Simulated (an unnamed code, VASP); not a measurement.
# Sr: VASP beside the unnamed code

The input INCAR:

```
ALGO = Fast
EDIFF = 1E-7
ENCUT = 520
GGA = PS
ISIF = 2
ISMEAR = 0
LASPH = True
LCHARG = False
LREAL = False
LWAVE = False
NBANDS = 17
NELM = 100
PREC = Accurate
SIGMA = 0.05
```

Contents of KPOINTS:

```
k-points
0
Gamma
  9 9 6
```

Contents of POSCAR:

```
Sr
1.0
    4.4759299158      0.0000000000      0.0000000000
   -2.2379649579      3.8762690126      0.0000000000
    0.0000000000      0.0000000000      7.3214166836
Sr
2
Direct
    0.3333333333      0.6666666667      0.2500000000
    0.6666666667      0.3333333333      0.7500000000
```

Input for the unnamed code:

```yaml
crystal:
  lattice:
    - [4.4759299158, 0.0, 0.0]
    - [-2.2379649579, 3.8762690126, 0.0]
    - [0.0, 0.0, 7.3214166836]
  atoms:
    - { symbol: Sr, position: [0.3333333333, 0.6666666667, 0.25] }
    - { symbol: Sr, position: [0.6666666667, 0.3333333333, 0.75] }
basis:
  ecutwfc: 420
  fft_grid_basis: typed
kpoints:
  mp_grid: { grid: [9, 9, 6] }
hamiltonian:
  xc: pbesol
  pseudopotentials: { kind: paw }
scf:
  occupations: { method: gaussian, width: 0.05 }
output:
  forces: true
  stress: true
  eigenvalues: true
  bader: true
  write_density: true
  volumetric_format: npy
  elf: true
```

Alike in both runs: task single point; functional PBEsol; k mesh 9 × 9 × 6; occupations gaussian, width 0.05 eV; no spin polarisation.

|  | VASP | unnamed code |
| --- | --- | --- |
| version | VASP 6.6.1 | unnamed code |
| potentials or method | VASP PAW PBE potentials, release 64 (Sr_sv) | scalar-relativistic, plane waves, PAW |
| plane-wave cutoff (eV) | 520 | 420 |
| valence electrons in the cell | 20 | 20 |

|  | VASP | unnamed code | unnamed code less VASP |
| --- | --- | --- | --- |
| gap on the k mesh at the Fermi level (eV) | none | none | - |
| pressure (GPa) | -1.7 | -1.7 | -0.01 |

VASP's potentials were made for PBE, not for PBEsol. A gap of «none» marks a metal or a gap that the smearing closes. The functional is the same, so the differences come from potentials, cutoffs and numerics.

How long it took:

|  | VASP | unnamed code |
| --- | --- | --- |
| wall time | not given | 12 s |
| run on | 1 core | 1 thread |
| processor | Intel Xeon 6975P-C (Granite Rapids) | Arm Neoverse V1 |
| launch command | `mpirun -np 1 vasp_std > vasp.out` | `dft run input.yaml --threads 1 --pin off --max-ram 2560MiB --backend cpu --events-out ev --progress --plain --runs-dir out` |

Each run was timed once on a host shared with other jobs, which can slow it. A run may also have computed things that aren't shown. The unnamed code was a development build. These times show the scale of the cost.
